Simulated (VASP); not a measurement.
# IrRu2 (P-3m1) in VASP: notebook

The runs below take IrRu2 through single point, with PBE.

All numbers are computed with VASP 6.6.1; they aren't measurements. Logs are shortened: lines on timing, memory, paths and dates and some standing lists are left out, and cuts for length are marked.

## 1. The cell of the first run

The structure is trigonal, space group P-3m1 (No. 164). Conventional cell: a = 3.025 Å, b = 3.025 Å, c = 4.924 Å, α = 90.00°, β = 90.00°, γ = 120.00°. Ru (site symmetry 3m) has 3 Ir at 2.07 Å within 2.7 Å. Within 2.7 Å of Ir (site symmetry -3m) lie 6 Ru at 2.07 Å.

The cell was generated, and may not be a known phase.

## 2. Single point, PBE

Input file INCAR:

```
SYSTEM = IrRu2
  PREC = Accurate
  ENCUT = 520
  EDIFF = 1E-6
  ISMEAR = 0
  SIGMA = 0.1
  LREAL = .False.
  LASPH = .True.
  NELM = 60
  ALGO = Normal
  ISIF = 2
  LWAVE = .False.
  LCHARG = .True.
  GGA = PE
  LELF = .True.
  LVHAR = .True.
  NBANDS = 26
```

Input file KPOINTS:

```
regular mesh
0
Gamma
  6 6 4
  0 0 0
```

Input file POSCAR:

```
IrRu2
1.0
    3.0250151900      0.0000000000      0.0000000000
   -1.5125075900      2.6197400000      0.0000000000
    0.0000000000      0.0000000000      4.9241768700
Ru Ir
2 1
Direct
    0.6666666700      0.3333333300      0.7759999700
    0.3333333300      0.6666666700      0.2240000300
    0.0000000000      0.0000000000      0.0000000000
```

Potentials or basis: VASP PAW PBE potentials, release 64 (Ru_pv, Ir).

Command:

```sh
cat potpaw_PBE.64/Ru_pv/POTCAR potpaw_PBE.64/Ir/POTCAR > POTCAR
mpirun -np 1 vasp_std > vasp.out
```

OUTCAR:

```text
SYSTEM = IrRu2
   PREC = Accurate
   ENCUT = 520
   EDIFF = 1E-6
   ISMEAR = 0
   LREAL = .False.
   LASPH = .True.
   NELM = 60
   ISIF = 2
   GGA = PE

 ion  position               nearest neighbor table
   1  0.667  0.333  0.776-   3 2.07   3 2.07   3 2.07   2 2.81   2 2.81   2 2.81   2 3.23   2 3.23
                             2 3.23
   2  0.333  0.667  0.224-   3 2.07   3 2.07   3 2.07   1 2.81   1 2.81   1 2.81   1 3.23   1 3.23
                             1 3.23
   3  0.000  0.000  0.000-   1 2.07   2 2.07   2 2.07   1 2.07   1 2.07   2 2.07

  LATTYP: Found a hexagonal cell.
 ALAT       =     3.0250151900
 C/A-ratio  =     1.6278188904

  Lattice vectors:

 A1 = (   3.0250151900,   0.0000000000,   0.0000000000)
 A2 = (  -1.5125075900,   2.6197400000,   0.0000000000)
 A3 = (   0.0000000000,   0.0000000000,   4.9241768700)

Analysis of symmetry for initial positions (statically):
=====================================================================
 Subroutine PRICEL returns:
 Original cell was already a primitive cell.

 Routine SETGRP: Setting up the symmetry group for a
 hexagonal supercell.

 Subroutine GETGRP returns: Found 12 space group operations
 (whereof 12 operations were pure point group operations)
 out of a pool of 24 trial point group operations.

The static configuration has the point symmetry D_3d.

Analysis of symmetry for dynamics (positions and initial velocities):
=====================================================================
 Subroutine PRICEL returns:
 Original cell was already a primitive cell.

 Routine SETGRP: Setting up the symmetry group for a
 hexagonal supercell.

 Subroutine GETGRP returns: Found 12 space group operations
 (whereof 12 operations were pure point group operations)
 out of a pool of 24 trial point group operations.

The dynamic configuration has the point symmetry D_3d.

 Subroutine INISYM returns: Found 12 space group operations
 (whereof 12 operations are pure point group operations),
 and found     1 'primitive' translations

----------------------------------------------------------------------------------------

                                     Primitive cell

  volume of cell :      39.0229

  direct lattice vectors                    reciprocal lattice vectors
     3.025015190  0.000000000  0.000000000     0.330576852  0.190858634  0.000000000
[... 83 lines left out ...]
   LSORBIT =      F    spin-orbit coupling
   LASPH  =      T    aspherical Exc in radial PAW
   ENCUT  =  520.0 eV  38.22 Ry    6.18 a.u.   5.62  5.62  9.16*2*pi/ulx,y,z
   NELM   =     60;   NELMIN=  2; NELMDL= -5     # of ELM steps
   EDIFF  = 0.1E-05   stopping-criterion for ELM
   LREAL  =      F    real-space projection
   EDIFFG = 0.1E-04   stopping-criterion for IOM
   NSW    =      0    number of steps for IOM
   IBRION =     -1    ionic relax: 0-MD 1-quasi-New 2-CG
   NFREE  =      0    steps in history (QN), initial steepest desc. (CG)
   ISIF   =      2    stress and relaxation
   ISYM   =      2    0-nonsym 1-usesym 2-fastsym
   POTIM  = 0.5000    time-step for ionic-motion
   TEBEG  =    0.0;   TEEND  =   0.0 temperature during run
   PSTRESS=    0.0 pullay stress
   NELECT =      37.0000    total number of electrons
   NUPDOWN=      -1.0000    fix difference up-down
   EMIN   =  10.00;   EMAX   =-10.00  energy-range for DOS
   EFERMI =   0.00;   METHOD = LEGACY
   ISMEAR =     0;   SIGMA  =   0.10  broadening in eV -4-tet -1-fermi 0-gaus
   EFERMI_NEDOS =   21; number of points for ismear=-14 and -15
   IALGO  =     38    algorithm
   IMIX   =      4    mixing-type and parameters
     AMIX     =   0.40;   BMIX     =  1.00
     AMIX_MAG =   1.60;   BMIX_MAG =  1.00
  volume/ion in A,a.u.               =      13.01        87.78
  Fermi-wavevector in a.u.,A,eV,Ry     =   1.608307  3.039259 35.193527  2.586651
  Thomas-Fermi vector in A             =   2.704197
   LORBIT       =      0    0 simple, 1 ext, 2 COOP (PROOUT), +10 PAW based schemes
   GGA     = PE    functional components
   LHFCALC =     F    Hartree Fock is set to
   AEXX    =    0.0000 exact exchange contribution
   IVDW    =     0    specifies the selected vdW correction
   LEPSILON=     F    determine dielectric tensor
   LRPA    =     F    only Hartree local field effects (RPA)
 non-spin polarized calculation
 Gauss-broadening in eV      SIGMA  =   0.10
  energy-cutoff  :      520.00
  volume of cell :       39.02
 maximum number of plane-waves:      1087
 NGX is ok and might be reduce to    24
   NGX = 11   NGY = 11   NGZ = 19

 number of electron      37.0000005 magnetization

 Free energy of the ion-electron system (eV)
  ---------------------------------------------------
  ext. energy  EPLUGINS =         0.00000000
  ---------------------------------------------------
  free energy    TOTEN  =       -11.20083851 eV

  energy without entropy =      -11.17613824  energy(sigma->0) =      -11.18848837

 E-fermi :  13.5243     XC(G=0): -13.8678

 val. band max:       13.5211917049   @ k =   0.3333   0.0000   0.2500
 cond. band min:      13.5285200560   @ k =   0.1667   0.1667   0.0000
 fundamental gap:      0.0073283511
 Fermi energy:        13.5242574750

 k-point     1 :       0.0000    0.0000    0.0000
  band No.  band energies     occupation
      1     -29.9987      2.00000
      2     -29.9030      2.00000
      3     -29.9030      2.00000
      4     -29.5599      2.00000
      5     -29.5599      2.00000
      6     -29.4598      2.00000
[... 685 lines left out ...]
     25      19.8530      0.00000
     26      22.0263      0.00000

------------------------ aborting loop because EDIFF is reached ----------------------------------------

  FORCE on cell =-STRESS in cart. coord.  units (eV):
  Direction    XX          YY          ZZ          XY          YZ          ZX
  --------------------------------------------------------------------------------------
  -------------------------------------------------------------------------------------
  Total       60.5916575     60.5916574     48.8920351      0.0000001     -0.0000000      0.0000000
  in kB     2487.7344505   2487.7344479   2007.3786587      0.0000047     -0.0000000      0.0000000
  external PRESSURE =    2327.6158524 kB  Pullay stress =       0.0000000 kB

 VOLUME and BASIS-vectors are now :
 -----------------------------------------------------------------------------
  energy-cutoff  :      520.00
  volume of cell :       39.02
      direct lattice vectors                 reciprocal lattice vectors
     3.025015190  0.000000000  0.000000000     0.330576852  0.190858634  0.000000000
    -1.512507590  2.619740000  0.000000000     0.000000000  0.381717270  0.000000000
     0.000000000  0.000000000  4.924176870     0.000000000  0.000000000  0.203079627

 POSITION                                       TOTAL-FORCE (eV/Angst)
 -----------------------------------------------------------------------------------
      1.51251      0.87325      3.82116         0.000000      0.000000    -23.393564
     -0.00000      1.74649      1.10302        -0.000000     -0.000000     23.393564
      0.00000      0.00000      0.00000        -0.000000      0.000000      0.000000
 -----------------------------------------------------------------------------------
    total drift:                               -0.000000      0.000000      0.000000

  FREE ENERGIE OF THE ION-ELECTRON SYSTEM (eV)
  ---------------------------------------------------
  free  energy   TOTEN  =       -11.2008385103 eV

  energy  without entropy=      -11.1761382392  energy(sigma->0) =      -11.18848837
```

stdout:

```text
POSCAR found type information on POSCAR RuIr
 POSCAR found :  2 types and       3 ions
 scaLAPACK will be used
 LDA part: xc-table for (Slater+PW92), standard interpolation
 POSCAR, INCAR and KPOINTS ok, starting setup
 FFT: planning ... GRIDC
 FFT: planning ... GRID_SOFT
 FFT: planning ... GRID
 WAVECAR not read
 entering main loop
```

It took 29 s on 1 thread of Intel Xeon 8259CL, shared host; peak memory 0.17 GiB.

Results:

| Quantity | Value |
| --- | --- |
| Free energy | -11.2008 eV |
| Pressure | 232.8 GPa |
| Largest force | 23.394 eV/Å |
| Band gap on the k mesh | zero (an odd number of electrons rules out a gap without spin polarisation) |

Forces in eV/Å, atoms in the order of the input:
```
Ru    0.000   0.000 -23.394
Ru    0.000   0.000  23.394
Ir    0.000   0.000   0.000
```

Levels at points of the mesh, in eV from the Fermi level:
```csv
k point,band 14,band 15,band 16,band 17,band 18,band 19,band 20,band 21,band 22,band 23
"(0.00, 0.00, 0.00)",-3.40,-3.40,-1.77,-0.83,-0.83,2.68,2.68,3.82,4.22,4.65
"(0.50, 0.00, 0.00)",-3.73,-3.16,-2.72,-1.40,-1.24,-0.46,1.91,2.28,2.95,4.86
"(0.00, 0.00, 0.50)",-3.62,-3.38,-3.38,-1.12,-1.12,1.96,2.42,2.42,5.50,5.50
"(0.50, 0.00, 0.50)",-4.06,-3.28,-2.24,-1.08,-1.06,-0.89,1.10,1.48,3.66,3.90
```

Caveat: the k points lie up to 0.40 Å⁻¹ apart, too coarse for converged energies and pressures of a metal; spin-orbit coupling is left out, which moves the levels of the heavy elements; forces of over 1 eV/Å act on the atoms, so gaps and moduli don't describe the material at rest.

## 3. Single point, PBE

This run uses another cell than the first one, of 14.10 Å³/atom.

Input file INCAR:

```
ALGO     = Normal         # electronic algorithm
EDIFF    = 1E-6           # SCF threshold, eV
ENCUT    = 520            # plane-wave cutoff, eV
GGA      = PE             # functional
ISIF     = 2              # what is computed and relaxed
ISMEAR   = 0              # smearing method
LASPH    = T              # aspherical terms in the spheres
LCHARG   = F              # write CHGCAR
LREAL    = F              # projectors in reciprocal space
LWAVE    = F              # write WAVECAR
NBANDS   = 26             # bands
NELM     = 100            # most SCF steps
PREC     = Accurate       # precision mode
SIGMA    = 0.1            # smearing width, eV
```

Input file KPOINTS:

```
k-points
0
Gamma
  6 6 4
```

Input file POSCAR:

```
IrRu2
1.0
    2.7151576117     -0.0000000026      0.0000000000
   -1.3575788036      2.3513954683      0.0000000000
    0.0000000000      0.0000000000      6.6239742898
Ru Ir
2 1
Direct
    0.6666666667      0.3333333333      0.6620884746
    0.3333333333      0.6666666667      0.3379115254
    0.0000000000      0.0000000000      0.0000000000
```

Potentials or basis: VASP PAW PBE potentials, release 64 (Ru_pv, Ir).

Command:

```sh
cat potpaw_PBE.64/Ru_pv/POTCAR potpaw_PBE.64/Ir/POTCAR > POTCAR
mpirun -np 1 vasp_std > vasp.out
```

Run time: 37 s. Hardware: 1 thread of Intel Xeon 8259CL, shared host; peak memory 0.16 GiB.

Results (log left out):

```yaml
Free_energy: -27.0781 eV
Pressure: 0.1 GPa
Largest_force: 0.023 eV/Å
Band_gap_on_the_k_mesh: zero (an odd number of electrons rules out a gap without spin polarisation)
```

Forces on the atoms (eV/Å):
```
Ru   0.000  0.000 -0.023
Ru   0.000  0.000  0.023
Ir   0.000  0.000  0.000
```

Stress tensor (GPa, compression positive):
```
0.08 0.00 0.00
0.00 0.08 0.00
0.00 0.00 0.00
```

Levels at points of the mesh, in eV from the Fermi level:
| k point | band 15 | band 16 | band 17 | band 18 | band 19 | band 20 | band 21 | band 22 |
| --- | --- | --- | --- | --- | --- | --- | --- | --- |
| (0.00, 0.00, 0.00) | -2.54 | -2.54 | -2.27 | -1.98 | -0.50 | -0.50 | 0.18 | 0.18 |
| (0.50, 0.00, 0.00) | -2.17 | -2.10 | 1.29 | 1.40 | 1.45 | 1.87 | 1.89 | 2.78 |
| (0.00, 0.00, 0.50) | -2.63 | -2.38 | -2.38 | -0.82 | -0.82 | -0.51 | -0.51 | 0.46 |
| (0.50, 0.00, 0.50) | -1.24 | -0.25 | 0.20 | 0.35 | 1.31 | 1.38 | 1.53 | 1.65 |

Caveat: the k points lie up to 0.45 Å⁻¹ apart, too coarse for converged energies and pressures of a metal; spin-orbit coupling is left out, which moves the levels of the heavy elements.

## 4. Single point, PBE

Input file INCAR:

```
ALGO = Fast
EDIFF = 1E-7
ENCUT = 520
GGA = PE
ISIF = 2
ISMEAR = 0
LASPH = T
LCHARG = F
LREAL = F
LWAVE = F
NBANDS = 46
NELM = 60
PREC = Accurate
SIGMA = 0.2
```

Input file KPOINTS:

```
k-points
0
Gamma
  12 12 2
```

Input file POSCAR:

```
IrRu2
1.0
    2.7059512083      0.0000000000      0.0000000000
   -1.3529756042      2.3434224878      0.0000000000
    0.0000000000      0.0000000000     13.2828927406
Ru Ir
4 2
Direct
    0.6666666667      0.3333333333      0.3308477590
    0.6666666667      0.3333333333      0.8308477590
    0.3333333333      0.6666666667      0.1691522410
    0.3333333333      0.6666666667      0.6691522410
    1.0000000000      0.0000000000      0.0000000000
    0.0000000000      0.0000000000      0.5000000000
```

Command:

```sh
cat potpaw_PBE.64/Ru_pv/POTCAR potpaw_PBE.64/Ir/POTCAR > POTCAR
mpirun -np 1 vasp_std > vasp.out
```

Run time: 3.9 min. Hardware: 1 thread of Intel Xeon 8259CL, shared host; peak memory 0.27 GiB.

The run converged. Its results:

```
Free energy            : -54.5557 eV
Pressure               : 0.4 GPa
Largest force          : 0.011 eV/Å
Band gap on the k mesh : zero (bands 37 and 38 overlap by 2.74 eV)
```

Forces in eV/Å, atoms in the order of the input:
```
Ru   0.000  0.000 -0.011
Ru   0.000  0.000 -0.011
Ru   0.000  0.000  0.011
Ru   0.000  0.000  0.011
Ir   0.000  0.000  0.000
Ir   0.000  0.000  0.000
```

Stress tensor (GPa, compression positive):
```
 0.54  0.00  0.00
 0.00  0.54  0.00
 0.00  0.00 -0.01
```

Levels at points of the mesh, in eV from the Fermi level:
| k point | band 34 | band 35 | band 36 | band 37 | band 38 | band 39 |
| --- | --- | --- | --- | --- | --- | --- |
| (0.00, 0.00, 0.00) | -2.29 | -1.94 | -0.78 | -0.78 | -0.46 | -0.46 |
| (0.50, 0.00, 0.00) | 0.42 | 1.31 | 1.35 | 1.41 | 1.47 | 1.57 |
| (0.00, 0.00, 0.50) | -2.36 | -0.59 | -0.59 | -0.59 | -0.59 | -0.47 |
| (0.50, 0.00, 0.50) | 0.54 | 1.06 | 1.06 | 1.37 | 1.37 | 1.59 |

Caveat: spin-orbit coupling is left out, which moves the levels of the heavy elements.

## 5. The runs side by side

```csv
cell,k mesh,smearing,gap on the mesh (eV),pressure (GPa),largest force (eV/Å)
"a = 3.025, b = 3.025, c = 4.924 Å, angles 90.0, 90.0, 120.0°, 3 atoms, atomic positions A",6 × 6 × 4,gaussian 0.1 eV,none,232.8,23.39
"a = 2.715, b = 2.715, c = 6.624 Å, angles 90.0, 90.0, 120.0°, 3 atoms, atomic positions B",6 × 6 × 4,gaussian 0.1 eV,none,0.1,0.02
"a = 2.706, b = 2.706, c = 13.283 Å, angles 90.0, 90.0, 120.0°, 6 atoms, atomic positions C",12 × 12 × 2,gaussian 0.2 eV,none,0.4,0.01
```

Alike in all rows: task single point; level PBE; potentials or basis VASP PAW PBE potentials, release 64 (Ru_pv, Ir); no spin polarisation; cutoff (eV) 520.

Caveats: some runs use coarse meshes; spin-orbit coupling is left out, which moves the levels of the heavy elements; forces of over 1 eV/Å act on the atoms, so gaps and moduli don't describe the material at rest (at least some runs).

Absolute energies hang on the potentials; compare differences alone.

The gap in the log of VASP goes by the Fermi energy; the results here count the filled bands.